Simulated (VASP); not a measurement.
Crystal: LaGaO3.

```
La Ga O
1.0
     3.91346    0.00000    0.00000
     0.00000    3.91346    0.00000
     0.00000    0.00000    3.91346
La Ga O
1 1 3
Direct
  0.50000 0.50000 0.50000
  0.00000 0.00000 0.00000
  0.00000 0.50000 0.00000
  0.00000 0.00000 0.50000
  0.50000 0.00000 0.00000
```

```yaml
Program: VASP 6.6.1
Task: relaxation of cell and atoms
Functional: LDA
Potentials_or_basis: VASP PAW LDA potentials, release 64 (La, Ga_d, O)
Cutoff: 600 eV
k_mesh: 6 × 6 × 6
Occupations: gaussian, width 0.01 eV
Spin: no spin polarisation
```

At the start: pressure -11.5 GPa; volume 11.99 Å³/atom.

**Question.** Where does the relaxation end?

**Answer.** Over 4 steps the energy falls by 27.6 meV/atom and the volume is 11.25 Å³/atom (-6.1 %); space group Pm-3m (No. 221, to 0.1 Å) before and after.

The path:
```
step  energy change (eV)  largest force (eV/Å)  pressure (GPa)  volume (Å³)
   1              0.0000                0.0000          -11.49        59.94
   2              0.0245                0.0000           15.73        52.79
   3             -0.1382                0.0000           -0.17        56.34
   4             -0.1382                0.0000            0.10        56.27
```

Final structure:
```yaml
crystal:
  lattice:
    - [3.83201, 0.00000, 0.00000]
    - [0.00000, 3.83201, 0.00000]
    - [0.00000, 0.00000, 3.83201]
  atoms:
    - { symbol: La, position: [0.50000, 0.50000, 0.50000] }
    - { symbol: Ga, position: [0.00000, 0.00000, 0.00000] }
    - { symbol: O, position: [0.00000, 0.50000, 0.00000] }
    - { symbol: O, position: [0.00000, 0.00000, 0.50000] }
    - { symbol: O, position: [0.50000, 0.00000, 0.00000] }
```

The LDA cell relaxation behind this (5 atoms in its input) took 60 s of wall time on one MPI rank of Intel Xeon 8481C. Launch command: `mpirun -np 1 vasp_std > vasp.out`. The host was shared with other jobs.
